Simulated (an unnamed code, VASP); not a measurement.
# GaN: VASP beside the unnamed code

```
CELL_PARAMETERS angstrom
3.15140 0.00000 0.00000
-1.57570 2.72919 0.00000
0.00000 0.00000 21.32000
ATOMIC_POSITIONS crystal
Ga 0.33333 0.66667 0.63980
N 0.00000 0.00000 0.64146
```

Alike in both runs: task single point; functional PBEsol; dispersion D4; k mesh 12 × 12 × 1; occupations gaussian, width 0.04 eV; no spin polarisation.

|  | VASP | unnamed code |
| --- | --- | --- |
| version | VASP 6.6.1 | unnamed code |
| potentials or method | VASP PAW PBE potentials, release 64 (Ga_d, N), cutoff 520 eV | scalar-relativistic, plane waves, PAW |
| valence electrons in the cell | 18 | 18 |

```csv
,VASP,unnamed code,unnamed code less VASP
gap on the k mesh at the Fermi level (eV),2.50,2.50,-0.005
least direct gap on the mesh (eV),2.67,2.66,-0.012
rms of the force components (eV/Å),0.074,0.072,-0.0026
```

VASP's potentials were made for PBE, not for PBEsol, and the unnamed code warns of the same on its side. Atom by atom the forces differ by 0.003 eV/Å (rms over components). The unnamed code's warnings: xc potential rough in thin density.

Cost of the runs:

|  | VASP | unnamed code |
| --- | --- | --- |
| wall time | not given | 2.1 s |
| run on | 1 core | 2 threads |
| processor | AMD EPYC 7R43 (Zen 3) | Intel Xeon Platinum 8488C (Sapphire Rapids) |
| launch command | `mpirun -np 1 vasp_std > vasp.out` | `dft run input.yaml --threads 2 --pin off --max-ram 5120MiB --backend cpu --events-out ev --progress --plain --runs-dir out` |

Each time is that of a single run on a shared host, so it is rough. A run may also have computed things that aren't shown. The unnamed code was a development build. These times show the scale of the cost.
